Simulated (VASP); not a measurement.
# H8C5O6 in VASP: notebook, part 2 of 3

VASP 6.6.1.

### Step 4. Single point, r2SCAN+D3(BJ)

POSCAR

```
H8C5O6
1.0
    7.4554390000      0.0000000000      0.0000000000
    0.0000000000      7.4554390000      0.0000000000
    0.0000000000      0.0000000000      7.4554390000
C H O
10 16 12
Direct
    0.4903400055      1.0054404576      0.8147474616
    0.4016664880      1.0502533788      0.6912671407
    0.7372738212      0.3142537951      0.0621023122
    0.6126668061      0.3037513955      0.1657313540
    0.8270874458      0.8078934051      0.4828957758
    0.4473646689      0.5962358488      0.7664739796
    0.0176113036      0.8955877716      0.9472547492
    0.1509099598      0.3989034046      0.2836855080
    0.9165255057      0.3472498400      0.6663725637
    0.3690594209      0.8091810556      0.2220258257
    0.3317041424      1.0895267200      0.5756870923
    0.5728569438      0.9760927559      0.9229369324
    0.4974757355      0.2744841719      0.2503943765
    0.8596542739      0.2954487321     -0.0074308166
    0.7625707889      0.5690476443      0.4301021040
    0.7723891242      0.9435795800      0.4966709539
    0.4699522054      0.3567999148      0.8398834730
    0.3415358908      0.6857141478      0.7097368780
    0.0367516923      0.6636094803      1.0452234939
    0.0117095720      0.9601849066      0.8193078905
    0.0603720317      0.6170796918      0.3642441444
    0.1233327776      0.2953548409      0.1848449166
    0.7838975009      0.2371154804      0.4684365334
    0.9412993655      0.4834457099      0.7045460368
    0.5416180053      0.6621742865      0.1583541895
    0.2230854548      0.8134463980      0.2616881447
    0.7108769852      0.6909452280      0.4189022270
    0.9860318085      0.7732073188      0.5217533133
    0.3834113591      0.4358831184      0.7741059916
    0.5935666565      0.6397879454      0.8166386983
    0.0374759957      0.7189516271      0.9224272373
    0.0028838007      0.9570730845      1.0939127796
    0.0412316431      0.5392438997      0.2512930493
    0.2396371293      0.3819627523      0.4153746010
    0.8199248897      0.3493690982      0.5201974022
    0.9672803976      0.2170764190      0.7478701120
    0.4166085994      0.6453141123      0.1830878101
    0.4733591141      0.9354512860      0.2265862547
```

INCAR.step1

```
ALGO     = Normal         # electronic algorithm
EDIFF    = 1E-4           # SCF threshold, eV
ENCUT    = 520            # plane-wave cutoff, eV
GGA      = PE             # functional
ISMEAR   = -1             # smearing method
LASPH    = T              # aspherical terms in the spheres
LCHARG   = F              # write CHGCAR
LREAL    = Auto         
LWAVE    = T              # write WAVECAR
NBANDS   = 89             # bands
NELM     = 80             # most SCF steps
PREC     = Accurate       # precision mode
SIGMA    = 0.05           # smearing width, eV
```

INCAR.step2

```
ALGO     = Normal         # electronic algorithm
EDIFF    = 1E-7           # SCF threshold, eV
ENCUT    = 520            # plane-wave cutoff, eV
ISIF     = 2              # what is computed and relaxed
ISMEAR   = -1             # smearing method
ISTART   = 1            
IVDW     = 12             # dispersion correction
LASPH    = T              # aspherical terms in the spheres
LCHARG   = F              # write CHGCAR
LMIXTAU  = T            
LREAL    = Auto         
LWAVE    = F              # write WAVECAR
METAGGA  = R2SCAN         # meta-GGA
NBANDS   = 89             # bands
NELM     = 80             # most SCF steps
PREC     = Accurate       # precision mode
SIGMA    = 0.05           # smearing width, eV
VDW_A1   = 0.49484001   
VDW_A2   = 5.73083694   
VDW_S6   = 1.0          
VDW_S8   = 0.78981345
```

KPOINTS

```
k-points
0
Gamma
  1 1 1
```

Run with:

```sh
$ cat potpaw_PBE.64/C/POTCAR potpaw_PBE.64/H/POTCAR potpaw_PBE.64/O/POTCAR > POTCAR
$ cp INCAR.step1 INCAR
$ mpirun -np 1 vasp_gam > vasp.out
$ cp INCAR.step2 INCAR
$ mpirun -np 1 vasp_gam > vasp.out
```

It took 2.8 min on 1 thread of Intel Xeon Platinum 8488C (Sapphire Rapids), shared host; peak memory 0.46 GiB.

The run converged. Its results:

| Quantity | Value |
| --- | --- |
| Free energy | -246.8023 eV |
| Pressure | 2.4 GPa |
| Largest force | 2.624 eV/Å |
| Band gap on the k mesh | 4.63 eV |
| Dispersion energy per atom | -0.028 eV |

Forces on the atoms (eV/Å):
```
C    0.814 -0.006  0.920
C   -0.853  0.374 -1.518
C   -0.648 -0.322  1.202
C   -0.194 -0.390 -0.098
C    1.434 -0.115  0.154
C   -1.445  1.338 -0.748
C   -0.042 -2.002 -1.308
C   -1.803 -0.585 -1.147
C    0.734 -0.103  1.118
C   -1.412  1.446  1.406
H   -0.489  0.237 -0.460
H    0.522 -0.335  0.926
H    0.488  0.384 -0.417
H    0.179  0.220 -0.371
H   -0.181  0.028 -0.133
H   -0.191 -0.190 -0.039
H   -0.570  0.257 -0.535
H    0.582  0.084  0.073
H   -0.017  0.070 -0.866
H    0.078  0.643 -0.458
H   -0.749 -0.115 -0.981
H    0.456 -0.376 -0.537
H   -0.023 -0.761 -0.122
H    0.322  0.819  0.440
H    1.245 -0.762 -0.431
H    0.971  0.409 -0.364
O    0.313 -0.005  0.337
O   -1.341  0.178 -0.436
O   -0.184 -2.432  0.838
O    1.781  0.609  0.456
O    0.173 -0.761  0.737
O   -0.246  1.645  2.030
O    0.961  0.846  1.535
O    1.027 -0.052  1.110
O   -0.986  0.706 -1.437
O   -0.042 -0.233 -0.275
O   -0.133 -0.544 -0.465
O   -0.530 -0.205 -0.139
```

Stress tensor (GPa, compression positive):
```
 0.61 -0.43  1.28
-0.43  3.90  0.03
 1.28  0.03  2.71
```

Levels at points of the mesh, in eV from the valence-band top:
```tsv
k point	band 60	band 61	band 62	band 63	band 64	band 65	band 66	band 67	band 68	band 69
(0.00, 0.00, 0.00)	-0.75	-0.67	-0.53	-0.24	0.00	4.63	4.85	5.19	5.29	5.86
```

Caveat: the k points lie up to 0.84 Å⁻¹ apart; the atoms stand as in a frame of molecular dynamics; the PAW data sets were made with another functional, which shifts forces and pressure a little.

### Step 5. Single point, r2SCAN+D3(BJ)

POSCAR

```
H8C5O6
1.0
    7.4554390000      0.0000000000      0.0000000000
    0.0000000000      7.4554390000      0.0000000000
    0.0000000000      0.0000000000      7.4554390000
C H O
10 16 12
Direct
    0.5064222241      1.0093034092      0.8178056316
    0.4084534794      1.0457868410      0.6930510732
    0.7418342501      0.3172717261      0.0622900945
    0.6114059816      0.3044891119      0.1537669344
    0.8299712465      0.8047949960      0.4792608457
    0.4519653370      0.6077710514      0.7738511441
    0.0178124990      0.8894043664      0.9550745436
    0.1453703799      0.3976828192      0.2840744858
    0.9137087702      0.3529772023      0.6641460013
    0.3697166592      0.8113003138      0.2293895772
    0.3180630946      1.0934433237      0.5937007868
    0.5823801925      0.9627870337      0.9315480953
    0.4997022979      0.3040733081      0.2407772366
    0.8480520061      0.3372034833     -0.0285563332
    0.7565617531      0.5726155093      0.4242808505
    0.7707795611      0.9376644353      0.4956247379
    0.4700997487      0.3494898154      0.7863923238
    0.3469815795      0.6966457643      0.7149813713
    0.0396354930      0.6410487699      1.0339163126
    0.0308901998      0.9518822433      0.8267252941
    0.0475357655      0.6093001365      0.3501202277
    0.1303343774      0.3026783533      0.1754692111
    0.8078665790      0.2114563609      0.4824665590
    0.9481400089      0.4874025527      0.6875517324
    0.5261393729      0.6134313486      0.1684273723
    0.2225355207      0.8177519795      0.2559876085
    0.7140424595      0.6916561184      0.4223627878
    0.9814713795      0.7701223228      0.5318533221
    0.3776974099      0.4361111398      0.7675604347
    0.6057456845      0.6461188939      0.8136610064
    0.0488100030      0.7132645039      0.9250696035
   -0.0025484750      0.9645709662      1.0964478416
    0.0474955264      0.5347237098      0.2421587783
    0.2332927679      0.3818554481      0.4157501658
    0.8128964639      0.3395641759      0.5099766761
    0.9664353769      0.2233537153      0.7405331866
    0.3968646246      0.6395330979      0.1896601930
    0.4694559234      0.9364975020      0.2348889180
```

INCAR.step1

```
  ALGO = Normal
  EDIFF = 1E-4
  ENCUT = 520
  GGA = PE
  ISMEAR = -1
  LASPH = T
  LCHARG = F
  LREAL = Auto
  LWAVE = T
  NBANDS = 89
  NELM = 60
  PREC = Accurate
  SIGMA = 0.05
```

INCAR.step2

```
  ALGO = Normal
  EDIFF = 1E-7
  ENCUT = 520
  ISIF = 2
  ISMEAR = -1
  ISTART = 1
  IVDW = 12
  LASPH = T
  LCHARG = F
  LMIXTAU = T
  LREAL = Auto
  LWAVE = F
  METAGGA = R2SCAN
  NBANDS = 89
  NELM = 60
  PREC = Accurate
  SIGMA = 0.05
  VDW_A1 = 0.49484001
  VDW_A2 = 5.73083694
  VDW_S6 = 1.0
  VDW_S8 = 0.78981345
```

KPOINTS is that of step 4.

Potentials or basis: VASP PAW PBE potentials, release 64 (C, H, O).

Run with:

```sh
$ cat potpaw_PBE.64/C/POTCAR potpaw_PBE.64/H/POTCAR potpaw_PBE.64/O/POTCAR > POTCAR
$ cp INCAR.step1 INCAR
$ mpirun -np 1 vasp_gam > vasp.out
$ cp INCAR.step2 INCAR
$ mpirun -np 1 vasp_gam > vasp.out
```

OUTCAR:

```text
EDIFF = 1E-7
   ENCUT = 520
   ISIF = 2
   ISMEAR = -1
   ISTART = 1
   IVDW = 12
   LASPH = T
   LREAL = Auto
   METAGGA = R2SCAN
   NELM = 60
   PREC = Accurate
 IVDW          = 12

 ion  position               nearest neighbor table
   1  0.506  0.009  0.818-  12 1.08   2 1.21
   2  0.408  0.046  0.693-  11 1.06   1 1.21
   3  0.742  0.317  0.062-  14 1.05   4 1.19
   4  0.611  0.304  0.154-  13 1.06   3 1.19
   5  0.830  0.805  0.479-  16 1.09  28 1.22  27 1.28
   6  0.452  0.608  0.774-  18 1.12  30 1.22  29 1.40
   7  0.018  0.889  0.955-  20 1.07  32 1.20  31 1.35
   8  0.145  0.398  0.284-  22 1.08  34 1.19  33 1.29
   9  0.914  0.353  0.664-  24 1.05  36 1.19  35 1.38
  10  0.370  0.811  0.229-  26 1.12  38 1.19  37 1.33
  11  0.318  0.093  0.594-   2 1.06
  12  0.582  0.963  0.932-   1 1.08
  13  0.500  0.304  0.241-   4 1.06
  14  0.848  0.337  0.971-   3 1.05
  15  0.757  0.573  0.424-  27 0.94
  16  0.771  0.938  0.496-   5 1.09
[... 8 lines left out ...]
  25  0.526  0.613  0.168-  37 1.00
  26  0.223  0.818  0.256-  10 1.12
  27  0.714  0.692  0.422-  15 0.94   5 1.28
  28  0.981  0.770  0.532-   5 1.22
  29  0.378  0.436  0.768-  17 0.95   6 1.40
  30  0.606  0.646  0.814-   6 1.22
  31  0.049  0.713  0.925-  19 0.98   7 1.35
  32  0.997  0.965  0.096-   7 1.20
  33  0.047  0.535  0.242-  21 0.98   8 1.29
  34  0.233  0.382  0.416-   8 1.19
  35  0.813  0.340  0.510-  23 0.98   9 1.38
  36  0.966  0.223  0.741-   9 1.19
  37  0.397  0.640  0.190-  25 1.00  10 1.33
  38  0.469  0.936  0.235-  10 1.19

  LATTYP: Found a simple cubic cell.
 ALAT       =     7.4554390000

  Lattice vectors:

 A1 = (   7.4554390000,   0.0000000000,   0.0000000000)
 A2 = (   0.0000000000,   7.4554390000,   0.0000000000)
 A3 = (   0.0000000000,   0.0000000000,   7.4554390000)

Analysis of symmetry for initial positions (statically):
=====================================================================
 Subroutine PRICEL returns:
 Original cell was already a primitive cell.

 Routine SETGRP: Setting up the symmetry group for a
 simple cubic supercell.

 Subroutine GETGRP returns: Found  1 space group operations
 (whereof  1 operations were pure point group operations)
 out of a pool of 48 trial point group operations.

The static configuration has the point symmetry C_1 .

Analysis of symmetry for dynamics (positions and initial velocities):
=====================================================================
 Subroutine PRICEL returns:
 Original cell was already a primitive cell.

 Routine SETGRP: Setting up the symmetry group for a
 simple cubic supercell.

 Subroutine GETGRP returns: Found  1 space group operations
 (whereof  1 operations were pure point group operations)
 out of a pool of 48 trial point group operations.

The dynamic configuration has the point symmetry C_1 .

 Subroutine INISYM returns: Found  1 space group operations
 (whereof  1 operations are pure point group operations),
 and found     1 'primitive' translations

----------------------------------------------------------------------------------------

                                     Primitive cell

  volume of cell :     414.3999

[... 110 lines left out ...]
 Subroutine IBZKPT returns following result:
 ===========================================

 Found      1 irreducible k-points:

 Following reciprocal coordinates:
            Coordinates               Weight
  0.000000  0.000000  0.000000      1.000000
   k-points           NKPTS =      1   k-points in BZ     NKDIM =      1   number of bands    NBANDS=     89
   number of dos      NEDOS =    301   number of ions     NIONS =     38
   total plane-waves  NPLWV = 175616
   dimension x,y,z NGX =    56 NGY =   56 NGZ =   56
   dimension x,y,z NGXF=   112 NGYF=  112 NGZF=  112
   ions per type =              10  16  12
   NGX,Y,Z   is equivalent  to a cutoff of  12.49, 12.49, 12.49 a.u.
   NGXF,Y,Z  is equivalent  to a cutoff of  24.97, 24.97, 24.97 a.u.
 SYSTEM =  unknown system
   PREC   = accura    normal or accurate (medium, high low for compatibility)
   ISTART =      1    job   : 0-new  1-cont  2-samecut
   ICHARG =      0    charge: 1-file 2-atom 10-const
   ISPIN  =      1    spin polarized calculation?
   LNONCOLLINEAR =      F non collinear calculations
   LSORBIT =      F    spin-orbit coupling
   LASPH  =      T    aspherical Exc in radial PAW
   ENCUT  =  520.0 eV  38.22 Ry    6.18 a.u.  13.86 13.86 13.86*2*pi/ulx,y,z
   NELM   =     60;   NELMIN=  2; NELMDL=  0     # of ELM steps
   EDIFF  = 0.1E-06   stopping-criterion for ELM
   LREAL  =      T    real-space projection
   EDIFFG = 0.1E-05   stopping-criterion for IOM
   NSW    =      0    number of steps for IOM
   IBRION =     -1    ionic relax: 0-MD 1-quasi-New 2-CG
   NFREE  =      0    steps in history (QN), initial steepest desc. (CG)
   ISIF   =      2    stress and relaxation
   ISYM   =      2    0-nonsym 1-usesym 2-fastsym
   POTIM  = 0.5000    time-step for ionic-motion
   TEBEG  =    0.0;   TEEND  =   0.0 temperature during run
   PSTRESS=    0.0 pullay stress
   NELECT =     128.0000    total number of electrons
   NUPDOWN=      -1.0000    fix difference up-down
   EMIN   =  10.00;   EMAX   =-10.00  energy-range for DOS
   EFERMI =   0.00;   METHOD = LEGACY
   ISMEAR =    -1;   SIGMA  =   0.05  broadening in eV -4-tet -1-fermi 0-gaus
   EFERMI_NEDOS =   21; number of points for ismear=-14 and -15
   IALGO  =     38    algorithm
   IMIX   =      4    mixing-type and parameters
     AMIX     =   0.40;   BMIX     =  1.00
     AMIX_MAG =   1.60;   BMIX_MAG =  1.00
  volume/ion in A,a.u.               =      10.91        73.59
  Fermi-wavevector in a.u.,A,eV,Ry     =   1.106636  2.091239 16.662293  1.224644
  Thomas-Fermi vector in A             =   2.243140
   LORBIT       =      0    0 simple, 1 ext, 2 COOP (PROOUT), +10 PAW based schemes
   METAGGA = R2SCAN    functional components
   LHFCALC =     F    Hartree Fock is set to
   AEXX    =    0.0000 exact exchange contribution
   IVDW    =    12    specifies the selected vdW correction
   LEPSILON=     F    determine dielectric tensor
   LRPA    =     F    only Hartree local field effects (RPA)
 non-spin polarized calculation
  energy-cutoff  :      520.00
  volume of cell :      414.40
 maximum number of plane-waves:      5538
 NGX is ok and might be reduce to    54

 number of electron     127.9999985 magnetization

 Free energy of the ion-electron system (eV)
  ---------------------------------------------------
  ext. energy  EPLUGINS =         0.00000000
  ---------------------------------------------------
  free energy    TOTEN  =      -245.51362156 eV

  energy without entropy =     -245.51362156  energy(sigma->0) =     -245.51362156

 E-fermi :  -1.2483     XC(G=0):  -8.0554

 val. band max:       -2.4515452941   @ k =   0.0000   0.0000   0.0000
 cond. band min:       2.4876257886   @ k =   0.0000   0.0000   0.0000
 fundamental gap:      4.9391710827
 Fermi energy:        -1.2482580834

 k-point     1 :       0.0000    0.0000    0.0000
  band No.  band energies     occupation
      1     -26.3257      2.00000
      2     -26.1172      2.00000
      3     -25.6985      2.00000
      4     -25.1187      2.00000
      5     -24.7206      2.00000
      6     -24.4333      2.00000
[... 68 lines left out ...]
     75       4.6788      0.00000
     76       5.1501      0.00000
 [bands above 76 left out]

------------------------ aborting loop because EDIFF is reached ----------------------------------------

 Edisp (eV)   -1.06844

 E8    (eV) :    -0.1846

  FORCE on cell =-STRESS in cart. coord.  units (eV):
  Direction    XX          YY          ZZ          XY          YZ          ZX
  --------------------------------------------------------------------------------------
  -------------------------------------------------------------------------------------
  Total       3.32220    10.04092     5.65702    -3.66907    -2.14449     0.07371
  in kB      12.84450    38.82081    21.87148   -14.18555    -8.29115     0.28499
  external pressure =       24.51 kB  Pullay stress =        0.00 kB

 VOLUME and BASIS-vectors are now :
 -----------------------------------------------------------------------------
  energy-cutoff  :      520.00
  volume of cell :      414.40
      direct lattice vectors                 reciprocal lattice vectors
     7.455439000  0.000000000  0.000000000     0.134130264  0.000000000  0.000000000
     0.000000000  7.455439000  0.000000000     0.000000000  0.134130264  0.000000000
     0.000000000  0.000000000  7.455439000     0.000000000  0.000000000  0.134130264

 POSITION                                       TOTAL-FORCE (eV/Angst)
 -----------------------------------------------------------------------------------
      3.77560      0.06936      6.09710        -0.474449      0.118947     -0.443995
      3.04520      0.34136      5.16700         0.587647     -0.028694      0.888617
      5.53070      2.36540      0.46440         0.339501      0.338882     -0.380452
      4.55830      2.27010      1.14640        -0.570627      0.123854      0.599771
      6.18780      6.00010      3.57310         0.762735      1.402065      1.552222
      3.36960      4.53120      5.76940        -0.716230     -1.514531     -1.098965
[... 30 lines left out ...]
      2.95880      4.76800      1.41400         2.051001     -0.259554     -0.469033
      3.50000      6.98200      1.75120         1.171875      0.407150     -0.111279
 -----------------------------------------------------------------------------------
    total drift:                                0.048295     -0.016596     -0.007607

  FREE ENERGIE OF THE ION-ELECTRON SYSTEM (eV)
  ---------------------------------------------------
  free  energy   TOTEN  =      -246.5820659742 eV

  energy  without entropy=     -246.5820659741  energy(sigma->0) =     -246.58206597
```

Wall time 3.1 min (1 thread of Intel Xeon Platinum 8488C (Sapphire Rapids), shared host); peak memory 0.46 GiB.

Results:

| Property | Result |
| --- | --- |
| Free energy | -246.5821 eV |
| Pressure | 2.5 GPa |
| Largest force | 2.749 eV/Å |
| Band gap on the k mesh | 4.94 eV |
| Dispersion energy per atom | -0.028 eV |

Forces in eV/Å, atoms in the order of the input:
```
C   -0.474  0.119 -0.444
C    0.588 -0.029  0.889
C    0.340  0.339 -0.380
C   -0.571  0.124  0.600
C    0.763  1.402  1.552
C   -0.716 -1.515 -1.099
C    0.874 -1.029 -0.824
C    0.109 -1.927 -1.949
C   -0.374 -0.584 -2.113
C   -2.676 -0.487  0.397
H   -0.028  0.034 -0.249
H   -0.130  0.303 -0.380
H   -0.377 -0.315  0.272
H    0.392 -0.221 -0.018
H    0.674 -2.126  0.066
H   -0.088  0.206 -0.295
H    0.754 -1.041  0.473
H    0.522  0.157  0.658
H    0.044  0.095  0.310
H   -0.227  0.732 -0.652
H   -0.147  0.984  0.357
H    0.397 -0.926 -0.349
H   -0.300  0.186 -0.235
H    0.154  1.660  0.644
H   -0.679  0.166 -0.034
H    0.519  0.583  0.078
O   -1.910  0.554 -1.007
O    0.411 -0.271 -0.603
O    0.361  2.647  0.153
O   -0.792 -0.573  0.000
O   -0.370  0.145  0.236
O   -0.426 -0.062  0.886
O   -1.408  1.805  0.311
O    0.915 -0.354  1.848
O    0.238  0.064  0.553
O    0.419 -0.995  0.927
O    2.051 -0.260 -0.469
O    1.172  0.407 -0.111
```

Stress tensor (GPa, compression positive):
```
 1.28 -1.42  0.03
-1.42  3.88 -0.83
 0.03 -0.83  2.19
```

Caveat: the k points lie up to 0.84 Å⁻¹ apart; the atoms stand as in a frame of molecular dynamics; the PAW data sets were made with another functional, which shifts forces and pressure a little.

[end of part 2 of 3]
